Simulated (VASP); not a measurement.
InSb (zincblende type), 2 atoms in the cell. Symmetry: F-43m, No. 216, cubic system. Conventional cell: a = 5.841 Å, b = 5.841 Å, c = 5.841 Å, α = 90.00°, β = 90.00°, γ = 90.00°. Within 3.3 Å of In (site symmetry -43m) lie 4 Sb at 2.53 Å. Sb (site symmetry -43m) has 4 In at 2.53 Å within 3.3 Å. 

- Program: VASP 6.6.1
- Task: single point
- Functional: PBEsol
- Potentials or basis: VASP PAW PBE potentials, release 64 (In_d, Sb)
- Cutoff: 400 eV
- k mesh: 11 × 11 × 11
- Occupations: fermi-dirac, width 0.05 eV
- Spin: no spin polarisation
- Dipole correction: no
- k mesh for the DOS: 17 × 17 × 17
- Occupations for the DOS: tetrahedron
- Further INCAR settings: ALGO = Normal; EDIFF = 1e-06

Potentials or basis: VASP PAW PBE potentials, release 64 (In_d, Sb).

Command:

```bash
$ cat potpaw_PBE.64/In_d/POTCAR potpaw_PBE.64/Sb/POTCAR > POTCAR
$ cp INCAR.step1 INCAR
$ cp KPOINTS.step1 KPOINTS
$ mpirun -np 1 vasp_std > vasp.out
$ cp INCAR.step2 INCAR
$ cp KPOINTS.step2 KPOINTS
$ mpirun -np 1 vasp_std > vasp.out
```

Hardware: 1 thread of Intel(R) Xeon(R) Processor (Emerald Rapids), with other jobs on the host.

Problem. How long does it take, and how much memory?

Solution. Run time: 74 s on 1 thread of Intel(R) Xeon(R) Processor (Emerald Rapids), with other jobs on the host, peak memory 0.21 GiB. Counts: k points 165.
